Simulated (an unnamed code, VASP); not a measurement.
# Two plane-wave programs on ZrS2

```
Zr S
1.0
     3.64900    0.00000    0.00000
    -1.82450    3.16013    0.00000
     0.00000    0.00000   32.00000
Zr S
1 2
Direct
  0.00000 0.00000 0.50000
  0.33333 0.66667 0.54558
  0.66667 0.33333 0.45442
```

Alike in both runs: task single point; functional PBE; dispersion D3(BJ); k mesh 9 × 9 × 1; occupations gaussian, width 0.02 eV; no spin polarisation.

|  | VASP | unnamed code |
| --- | --- | --- |
| version | VASP 6.6.1 | unnamed code |
| potentials or method | VASP PAW PBE potentials, release 64 (Zr_sv, S), cutoff 400 eV | scalar-relativistic, plane waves, PAW |
| valence electrons in the cell | 24 | 24 |

The unnamed code gave:

```
gap on the k mesh at the Fermi level (eV) : 1.13
least direct gap on the mesh (eV)         : 1.68
rms of the force components (eV/Å)        : 0.000
```

Q: Estimate VASP's values.

A: gap on the k mesh at the Fermi level (eV): 1.13; least direct gap on the mesh (eV): 1.69; rms of the force components (eV/Å): 0.004.

Atom by atom the forces differ by 0.004 eV/Å (rms over components).

Time and hardware:

- unnamed code: 6.7 s of wall time on 1 thread of an Intel Xeon Platinum 8259CL (Skylake/Cascade Lake), started by `dft run input.yaml --threads 1 --pin off --max-ram 3072MiB --backend cpu --events-out ev --progress --plain --runs-dir out`.

Each time is that of a single run on a shared host, so it is rough. A time includes anything else that the run computed. The unnamed code was a development build. These times show the scale of the cost.
